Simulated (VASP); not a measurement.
# HoTeI (P-6m2) in VASP: notebook

HoTeI is run at these levels: PBE; tasks: relaxation of cell and atoms, single point.

Everything below comes from runs of VASP 6.6.1. Logs are shortened: lines on timing, memory, paths and dates and some standing lists are left out, and cuts for length are marked.

## 1. The cell of the first run

Symmetry: P-6m2, No. 187, hexagonal system. Conventional cell: a = 4.777 Å, b = 4.777 Å, c = 5.262 Å, α = 90.00°, β = 90.00°, γ = 120.00°. Ho (site symmetry -6m2) has 6 I at 3.81 Å and 6 Te at 3.81 Å and 6 Ho at 4.78 Å within 5.0 Å. Te (site symmetry -6m2) has 3 I at 2.76 Å within 3.6 Å. I (site symmetry -6m2) has 3 Te at 2.76 Å within 3.6 Å.

The cell was generated, and may not be a known phase.

## 2. Relaxation of cell and atoms, PBE

Contents of INCAR:

```
SYSTEM = HoTeI
  PREC = Accurate
  ENCUT = 500
  EDIFF = 1E-7
  ISMEAR = 0
  SIGMA = 0.1
  LREAL = .False.
  LASPH = .True.
  NELM = 200
  ALGO = Normal
  ISIF = 3
  LWAVE = .False.
  LCHARG = .False.
  GGA = PE
  IBRION = 2
  NSW = 90
  EDIFFG = -0.04
  GGA_COMPAT = .False.
  NELMIN = 4
  LMAXMIX = 6
```

Contents of KPOINTS:

```
regular mesh
0
Gamma
  6 6 4
  0 0 0
```

Contents of POSCAR:

```
HoTeI
1.0
    4.7765869700      0.0000000000      0.0000000000
   -2.3882934900      4.1366456600      0.0000000000
    0.0000000000      0.0000000000      5.2623301800
Ho Te I
1 1 1
Direct
    0.6666666700      0.3333333300      0.0000000000
    0.0000000000      0.0000000000      0.5000000000
    0.3333333300      0.6666666700      0.5000000000
```

Potentials or basis: VASP PAW PBE potentials, release 64 (Ho_3, Te, I), 4f in core.

Command:

```console
> cat potpaw_PBE.64/Ho_3/POTCAR potpaw_PBE.64/Te/POTCAR potpaw_PBE.64/I/POTCAR > POTCAR
> mpirun -np 1 vasp_std > vasp.out
```

OUTCAR:

```text
SYSTEM = HoTeI
   PREC = Accurate
   ENCUT = 500
   EDIFF = 1E-7
   ISMEAR = 0
   LREAL = .False.
   LASPH = .True.
   NELM = 200
   ISIF = 3
   GGA = PE
   IBRION = 2
   NSW = 90
   EDIFFG = -0.04
   NELMIN = 4

 ion  position               nearest neighbor table
   1  0.667  0.333  0.000-
   2  0.000  0.000  0.500-   3 2.76   3 2.76   3 2.76
   3  0.333  0.667  0.500-   2 2.76   2 2.76   2 2.76

  LATTYP: Found a hexagonal cell.
 ALAT       =     4.7765869700
 C/A-ratio  =     1.1016925292

  Lattice vectors:

 A1 = (   4.7765869700,   0.0000000000,   0.0000000000)
 A2 = (  -2.3882934900,   4.1366456600,   0.0000000000)
 A3 = (   0.0000000000,   0.0000000000,   5.2623301800)

Analysis of symmetry for initial positions (statically):
=====================================================================
 Subroutine PRICEL returns:
 Original cell was already a primitive cell.

 Routine SETGRP: Setting up the symmetry group for a
 hexagonal supercell.

 Subroutine GETGRP returns: Found 12 space group operations
 (whereof 12 operations were pure point group operations)
 out of a pool of 24 trial point group operations.

The static configuration has the point symmetry D_3h.

Analysis of symmetry for dynamics (positions and initial velocities):
=====================================================================
 Subroutine PRICEL returns:
 Original cell was already a primitive cell.

 Routine SETGRP: Setting up the symmetry group for a
 hexagonal supercell.

 Subroutine GETGRP returns: Found 12 space group operations
 (whereof 12 operations were pure point group operations)
 out of a pool of 24 trial point group operations.

The dynamic configuration has the point symmetry D_3h.

 Subroutine INISYM returns: Found 12 space group operations
 (whereof 12 operations are pure point group operations),
 and found     1 'primitive' translations

----------------------------------------------------------------------------------------

                                     Primitive cell

  volume of cell :     103.9786

  direct lattice vectors                    reciprocal lattice vectors
     4.776586970  0.000000000  0.000000000     0.209354505  0.120870880  0.000000000
    -2.388293490  4.136645660  0.000000000     0.000000000  0.241741759  0.000000000
     0.000000000  0.000000000  5.262330180     0.000000000  0.000000000  0.190029885

  length of vectors
     4.776586970  4.776586973  5.262330180     0.241741760  0.241741759  0.190029885

  position of ions in fractional coordinates (direct lattice)
     0.666666670  0.333333330  0.000000000
     0.000000000  0.000000000  0.500000000
     0.333333330  0.666666670  0.500000000

[... 112 lines left out ...]

--------------------------------------- Ionic step        1  -------------------------------------------

 number of electron      22.0000001 magnetization

 Free energy of the ion-electron system (eV)
  ---------------------------------------------------
  ext. energy  EPLUGINS =         0.00000000
  ---------------------------------------------------
  free energy    TOTEN  =        -6.62272138 eV

  energy without entropy =       -6.59825255  energy(sigma->0) =       -6.61048696

------------------------ aborting loop because EDIFF is reached ----------------------------------------

  FORCE on cell =-STRESS in cart. coord.  units (eV):
  Direction    XX          YY          ZZ          XY          YZ          ZX
  --------------------------------------------------------------------------------------
  -------------------------------------------------------------------------------------
  Total        9.3730342      9.3730342     -4.5952897     -0.0000000      0.0000000      0.0000000
  in kB      144.4264309    144.4264309    -70.8075190     -0.0000002      0.0000000      0.0000000
  external PRESSURE =      72.6817809 kB  Pullay stress =       0.0000000 kB
[... 92 lines left out ...]
  FREE ENERGIE OF THE ION-ELECTRON SYSTEM (eV)
  ---------------------------------------------------
  free  energy   TOTEN  =        -8.3063179092 eV

  energy  without entropy=       -8.2866802271  energy(sigma->0) =       -8.29649907

 E-fermi :   5.2658     XC(G=0):  -9.2194

 val. band max:        5.2168093625   @ k =   0.1667  -0.0000   0.2500
 cond. band min:       5.3577589716   @ k =   0.3333   0.1667   0.5000
 fundamental gap:      0.1409496091
 Fermi energy:         5.2657528609

 k-point     1 :       0.0000    0.0000    0.0000
  band No.  band energies     occupation
      1     -20.7673      2.00000
      2     -20.7673      2.00000
      3     -20.3789      2.00000
      4      -8.6384      2.00000
      5      -5.8966      2.00000
      6       0.3913      2.00000
      7       0.3913      2.00000
      8       2.9843      2.00000
      9       2.9843      2.00000
     10       3.1754      2.00000
     11       4.4705      2.00000
     12       6.0895      0.00000
     13       6.6461      0.00000
     14       7.5368      0.00000
[... 347 lines left out ...]
      2     -20.7320      2.00000
      3     -20.7244      2.00000
      4      -7.5606      2.00000
      5      -5.2606      2.00000
      6       0.2538      2.00000
      7       0.8991      2.00000
      8       1.0088      2.00000
      9       2.3509      2.00000
     10       3.1051      2.00000
     11       5.0285      1.99921
     12       5.8486      0.00000
     13       6.3474      0.00000
     14       6.8362      0.00000
     15       6.9275      0.00000

[... ionic steps 4 to 9 ...]

--------------------------------------- Ionic step       10  -------------------------------------------

 number of electron      22.0000003 magnetization

------------------------ aborting loop because EDIFF is reached ----------------------------------------
[... 69 lines left out ...]
--------------------------------------- Ionic step       12  -------------------------------------------

 number of electron      22.0000003 magnetization

 Free energy of the ion-electron system (eV)
  ---------------------------------------------------
  ext. energy  EPLUGINS =         0.00000000
  ---------------------------------------------------
  free energy    TOTEN  =       -10.09257492 eV

  energy without entropy =      -10.08587855  energy(sigma->0) =      -10.08922673

 E-fermi :   6.5104     XC(G=0):  -9.7290

 val. band max:        6.4637891940   @ k =   0.3333   0.3333   0.2500
 cond. band min:       6.5283252839   @ k =   0.5000  -0.0000   0.5000
 fundamental gap:      0.0645360899
 Fermi energy:         6.5103859490

 k-point     1 :       0.0000    0.0000    0.0000
  band No.  band energies     occupation
      1     -19.2454      2.00000
      2     -19.2454      2.00000
      3     -18.8915      2.00000
      4      -8.1666      2.00000
      5      -4.8888      2.00000
      6       0.8709      2.00000
      7       0.8709      2.00000
      8       3.9520      2.00000
      9       3.9520      2.00000
     10       4.4456      2.00000
     11       5.2643      2.00000
     12       7.5233      0.00000
     13       7.8894      0.00000
     14       9.1010      0.00000
[... 389 lines left out ...]
  FREE ENERGIE OF THE ION-ELECTRON SYSTEM (eV)
  ---------------------------------------------------
  free  energy   TOTEN  =       -10.0925749153 eV

  energy  without entropy=      -10.0858785530  energy(sigma->0) =      -10.08922673

 reached required accuracy - stopping structural energy minimisation
```

It took 3.1 min on 1 thread of AMD EPYC 9R45 (Zen 5), shared host; peak memory 0.22 GiB.

Results:

```yaml
Free_energy: -10.0926 eV
Relaxed_volume: 30.80 Å³/atom
Relaxed_cell: a = 5.585 Å, b = 5.585 Å, c = 3.420 Å, α = 90.00°, β = 90.00°, γ = 120.00°
Space_group_after_relaxing_to_0.1_Å: P-6m2 (No. 187)
Energy_gained_by_relaxing: 1156.6 meV/atom
Ionic_steps: 12
Pressure_after_relaxing: 0.0 GPa
Band_gap_on_the_k_mesh: zero (bands 11 and 12 overlap by 0.32 eV)
```

The path:
| step | energy change (eV) | largest force (eV/Å) | pressure (GPa) | volume (Å³) |
| --- | --- | --- | --- | --- |
| 1 | 0.0000 | 0.0000 | 7.27 | 103.98 |
| 2 | -1.6280 | 0.0000 | -3.88 | 127.51 |
| 3 | -1.6836 | 0.0000 | -4.78 | 132.15 |
| 4 | -2.7480 | 0.0000 | -5.39 | 116.30 |
| 5 | -3.2313 | 0.0000 | -4.45 | 107.11 |
| 6 | -1.7815 | 0.0000 | 9.37 | 87.07 |
| 7 | -3.3030 | 0.0000 | -3.69 | 104.42 |
| 8 | -3.3081 | 0.0000 | -3.41 | 103.67 |
| 9 | -3.4654 | 0.0000 | 0.69 | 90.99 |
| 10 | -3.4698 | 0.0000 | -0.09 | 92.59 |
| 11 | -3.4698 | 0.0000 | 0.01 | 92.37 |
| 12 | -3.4699 | 0.0000 | 0.01 | 92.40 |

Final structure:
```
Ho Te I
1.0
     5.58526    0.00000    0.00000
    -2.79263    4.83698    0.00000
     0.00000    0.00000    3.42013
Ho Te I
1 1 1
Cartesian
  2.7926 1.6123 0.0000
  0.0000 0.0000 1.7101
  0.0000 3.2247 1.7101
```

Levels at points of the mesh, in eV from the Fermi level:
```
           k point  band 8  band 9  band 10  band 11  band 12  band 13  band 14  band 15
(0.00, 0.00, 0.00)   -2.56   -2.56    -2.06    -1.25     1.01     1.38     2.59     2.59
(0.50, 0.00, 0.00)   -2.01   -1.69    -1.12    -1.07     0.72     1.10     2.42     3.03
(0.00, 0.00, 0.50)   -4.38   -3.74    -2.56    -2.56     0.25     0.25     2.86     2.86
(0.50, 0.00, 0.50)   -4.80   -3.84    -1.25     0.02     0.15     1.13     1.15     1.40
```

Caveat: a cell axis changed by over 15 % at a fixed basis, so the end point is rough; spin-orbit coupling is left out, which moves the levels of the heavy elements; the 4f electrons are frozen in the core, so they carry no moment and show no levels; the run has no spin polarisation.

## 3. Relaxation of cell and atoms, PBE

This run uses another cell than the first one, of 30.71 Å³/atom.

Contents of INCAR:

```
SYSTEM = HoTeI
PREC     = Accurate       ! precision mode
ENCUT    = 500            ! plane-wave cutoff, eV
EDIFF    = 1E-7           ! SCF threshold, eV
ISMEAR   = 0              ! smearing method
SIGMA    = 0.1            ! smearing width, eV
LREAL    = .FALSE.        ! projectors in reciprocal space
LASPH    = .TRUE.         ! aspherical terms in the spheres
NELM     = 200            ! most SCF steps
ALGO     = Normal         ! electronic algorithm
ISIF     = 3              ! what is computed and relaxed
LWAVE    = .FALSE.        ! write WAVECAR
LCHARG   = .FALSE.        ! write CHGCAR
GGA      = PE             ! functional
IBRION   = 2              ! ionic algorithm
NSW      = 90             ! ionic steps
EDIFFG   = -0.04          ! ionic threshold
GGA_COMPAT= .FALSE.      
NELMIN   = 4            
LMAXMIX  = 6              ! l up to which the mixer works
```

Contents of KPOINTS:

```
Automatic mesh
0
G
  6 6 6
  0 0 0
```

Contents of POSCAR:

```
HoTeI
1.0
    5.5720645896      0.0000000000      0.0000000000
   -2.7860322948      4.8255494861      0.0000000000
    0.0000000000      0.0000000000      3.4268548033
Ho Te I
1 1 1
Direct
    0.6666666667      0.3333333333      0.0000000000
    0.0000000000      0.0000000000      0.5000000000
    0.3333333333      0.6666666667      0.5000000000
```

Potentials or basis: VASP PAW PBE potentials, release 64 (Ho_3, Te, I), 4f in core.

Command:

```console
> cat potpaw_PBE.64/Ho_3/POTCAR potpaw_PBE.64/Te/POTCAR potpaw_PBE.64/I/POTCAR > POTCAR
> mpirun -np 1 vasp_std > vasp.out
```

Run time: 57 s. Hardware: 1 thread of AMD EPYC 9R45 (Zen 5), shared host; peak memory 0.21 GiB.

It converged, with:

```
Free energy                           : -10.0110 eV
Relaxed volume                        : 31.16 Å³/atom
Relaxed cell                          : a = 5.560 Å, b = 5.560 Å, c = 3.492 Å, α = 90.00°, β = 90.00°, γ = 120.00°
Space group after relaxing (to 0.1 Å) : P-6m2 (No. 187)
Energy gained by relaxing             : 5.5 meV/atom
Ionic steps                           : 3
Pressure after relaxing               : 0.0 GPa
Band gap on the k mesh                : zero (bands 11 and 12 overlap by 0.58 eV)
```

Step by step:
| step | energy change (eV) | largest force (eV/Å) | pressure (GPa) | volume (Å³) |
| --- | --- | --- | --- | --- |
| 1 | 0.0000 | 0.0000 | 0.77 | 92.14 |
| 2 | -0.0131 | 0.0000 | -0.29 | 94.10 |
| 3 | -0.0165 | 0.0000 | 0.01 | 93.47 |

Final structure:
```
CELL_PARAMETERS angstrom
5.55967 0.00000 0.00000
-2.77983 4.81481 0.00000
0.00000 0.00000 3.49193
ATOMIC_POSITIONS crystal
Ho 0.66667 0.33333 0.00000
Te 0.00000 0.00000 0.50000
I 0.33333 0.66667 0.50000
```

Levels at points of the mesh, in eV from the Fermi level:
```
           k point  band 9  band 10  band 11  band 12  band 13  band 14
(0.00, 0.00, 0.00)   -2.30    -1.69    -1.44     1.11     1.35     2.70
(0.50, 0.00, 0.00)   -1.41    -1.32    -0.68     0.66     1.31     2.52
(0.00, 0.00, 0.50)   -3.36    -2.34    -2.34     0.39     0.39     2.87
(0.50, 0.00, 0.50)   -3.75    -1.04     0.21     0.32     1.41     1.44
```

Caveat: spin-orbit coupling is left out, which moves the levels of the heavy elements; the 4f electrons are frozen in the core, so they carry no moment and show no levels; the run has no spin polarisation. Spin polarisation is off, so any magnetic state and its effect on volume and gap are missing.

## 4. Single point, PBE

This run uses another cell than the first one, of 31.10 Å³/atom.

Contents of INCAR:

```
SYSTEM = HoTeI
  PREC = Accurate
  ENCUT = 500
  EDIFF = 1E-6
  ISMEAR = 0
  SIGMA = 0.1
  LREAL = .False.
  LASPH = .True.
  NELM = 200
  ALGO = Normal
  ISIF = 2
  LWAVE = .False.
  LCHARG = .False.
  GGA = PE
  NBANDS = 18
  GGA_COMPAT = .False.
  LMAXMIX = 6
```

Contents of KPOINTS:

```
Automatic mesh
0
Gamma
  12 12 14
  0 0 0
```

Contents of POSCAR:

```
HoTeI
1.0
    5.5981142728      0.0000000000      0.0000000000
   -2.7990571364      4.8481091735      0.0000000000
    0.0000000000      0.0000000000      3.4382100406
Ho Te I
1 1 1
Direct
    0.6666666667      0.3333333333      0.0000000000
    0.0000000000      0.0000000000      0.5000000000
    0.3333333333      0.6666666667      0.5000000000
```

Command:

```console
> cat potpaw_PBE.64/Ho_3/POTCAR potpaw_PBE.64/Te/POTCAR potpaw_PBE.64/I/POTCAR > POTCAR
> mpirun -np 1 vasp_std > vasp.out
```

Wall time 1.9 min (1 thread of AMD EPYC 9R45 (Zen 5), shared host); peak memory 0.39 GiB.

The run converged. Its results:

- Free energy: -10.0045 eV
- Pressure: 0.0 GPa
- Band gap on the k mesh: zero (bands 11 and 12 overlap by 0.76 eV)

Stress tensor (GPa, compression positive):
```
-0.01  0.00  0.00
 0.00 -0.01  0.00
 0.00  0.00  0.12
```

Levels at points of the mesh, in eV from the Fermi level:
```csv
k point,band 8,band 9,band 10,band 11,band 12,band 13,band 14,band 15
"(0.00, 0.00, 0.00)",-2.32,-2.32,-1.69,-1.14,1.21,1.53,2.78,2.78
"(0.50, 0.00, 0.00)",-1.80,-1.46,-1.02,-0.70,0.89,1.32,2.60,2.99
"(0.00, 0.00, 0.50)",-4.18,-3.50,-2.28,-2.28,0.46,0.46,3.01,3.09
"(0.50, 0.00, 0.50)",-4.53,-3.63,-1.02,0.22,0.36,1.41,1.43,1.60
```

Caveat: spin-orbit coupling is left out, which moves the levels of the heavy elements; the 4f electrons are frozen in the core, so they carry no moment and show no levels; the run has no spin polarisation.

## 5. Relaxation of cell and atoms, PBE

This run uses another cell than the first one, of 31.15 Å³/atom.

Contents of INCAR:

```
PREC = Accurate ; ENCUT = 500
EDIFF = 1E-7 ; ISMEAR = 0
SIGMA = 0.1 ; LREAL = F
LASPH = T ; NELM = 200
ALGO = Normal ; ISIF = 3
LWAVE = F ; LCHARG = F
GGA = PE ; IBRION = 2
NSW = 100 ; EDIFFG = -0.01
GGA_COMPAT = F ; NELMIN = 4
LMAXMIX = 6
```

Contents of KPOINTS:

```
Automatic mesh
0
Gamma
  12 12 14
```

Contents of POSCAR:

```
HoTeI
1.0
    5.5574440495      0.0000000000      0.0000000000
   -2.7787220248      4.8128877270      0.0000000000
    0.0000000000      0.0000000000      3.4933955867
Ho Te I
1 1 1
Direct
    0.6666666667      0.3333333333      0.0000000000
    0.0000000000      0.0000000000      0.5000000000
    0.3333333333      0.6666666667      0.5000000000
```

Command:

```console
> cat potpaw_PBE.64/Ho_3/POTCAR potpaw_PBE.64/Te/POTCAR potpaw_PBE.64/I/POTCAR > POTCAR
> mpirun -np 1 vasp_std > vasp.out
```

Run time: 4.5 min. Hardware: 1 thread of AMD EPYC 9R45 (Zen 5), shared host; peak memory 0.39 GiB.

Results (log left out):

```yaml
Free_energy: -10.0045 eV
Relaxed_volume: 31.13 Å³/atom
Relaxed_cell: a = 5.599 Å, b = 5.599 Å, c = 3.441 Å, α = 90.00°, β = 90.00°, γ = 120.00°
Space_group_after_relaxing_to_0.1_Å: P-6m2 (No. 187)
Energy_gained_by_relaxing: 3.6 meV/atom
Ionic_steps: 5
Pressure_after_relaxing: 0.0 GPa
Band_gap_on_the_k_mesh: zero (bands 11 and 12 overlap by 0.76 eV)
```

The path:
| step | energy change (eV) | largest force (eV/Å) | pressure (GPa) | volume (Å³) |
| --- | --- | --- | --- | --- |
| 1 | 0.0000 | 0.0000 | -0.06 | 93.44 |
| 2 | -0.0109 | 0.0000 | 0.04 | 93.28 |
| 3 | -0.0109 | 0.0000 | 0.05 | 93.27 |
| 4 | -0.0109 | 0.0000 | 0.05 | 93.26 |
| 5 | -0.0109 | 0.0000 | -0.01 | 93.40 |

Final structure:
```xyz
3
Lattice="5.5986 0.0000 0.0000 -2.7993 4.8485 0.0000 0.0000 0.0000 3.4409" Properties=species:S:1:pos:R:3 pbc="T T T"
Ho    2.7993    1.6162    3.4409
Te    0.0000    0.0000    1.7204
I     0.0000    3.2323    1.7204
```

Levels at points of the mesh, in eV from the Fermi level:
| k point | band 9 | band 10 | band 11 | band 12 | band 13 | band 14 |
| --- | --- | --- | --- | --- | --- | --- |
| (0.00, 0.00, 0.00) | -2.32 | -1.68 | -1.15 | 1.21 | 1.52 | 2.77 |
| (0.50, 0.00, 0.00) | -1.46 | -1.03 | -0.70 | 0.88 | 1.32 | 2.60 |
| (0.00, 0.00, 0.50) | -3.50 | -2.28 | -2.28 | 0.46 | 0.46 | 3.01 |
| (0.50, 0.00, 0.50) | -3.63 | -1.02 | 0.22 | 0.36 | 1.41 | 1.43 |

Caveat: spin-orbit coupling is left out, which moves the levels of the heavy elements; the 4f electrons are frozen in the core, so they carry no moment and show no levels; the run has no spin polarisation.

## 6. The runs side by side

| task | cell | k mesh | gap on the mesh (eV) | pressure (GPa) | relaxed volume (Å³/atom) |
| --- | --- | --- | --- | --- | --- |
| relaxation of cell and atoms | relaxed from a = 4.777, b = 4.777, c = 5.262 Å, angles 90.0, 90.0, 120.0°, 3 atoms | 6 × 6 × 4 | none | 0.0 | 30.80 |
| relaxation of cell and atoms | relaxed from a = 5.572, b = 5.572, c = 3.427 Å, angles 90.0, 90.0, 120.0°, 3 atoms | 6 × 6 × 6 | none | 0.0 | 31.16 |
| single point | a = 5.598, b = 5.598, c = 3.438 Å, angles 90.0, 90.0, 120.0°, 3 atoms | 12 × 12 × 14 | none | 0.0 | - |
| relaxation of cell and atoms | relaxed from a = 5.557, b = 5.557, c = 3.493 Å, angles 90.0, 90.0, 120.0°, 3 atoms | 12 × 12 × 14 | none | 0.0 | 31.13 |

Alike in all rows: level PBE; potentials or basis VASP PAW PBE potentials, release 64 (Ho_3, Te, I), 4f in core; no spin polarisation; cutoff (eV) 500; smearing gaussian 0.1 eV.

Caveats: spin-orbit coupling is left out, which moves the levels of the heavy elements; the 4f electrons are frozen in the core, so they carry no moment and show no levels; the run has no spin polarisation; a cell axis changed by over 15 % at a fixed basis, so the end point is rough (at least some runs).

Total energies depend on the potentials used, so only differences within one code and one set of settings carry meaning.

The gap in the log of VASP goes by the Fermi energy; the results here count the filled bands.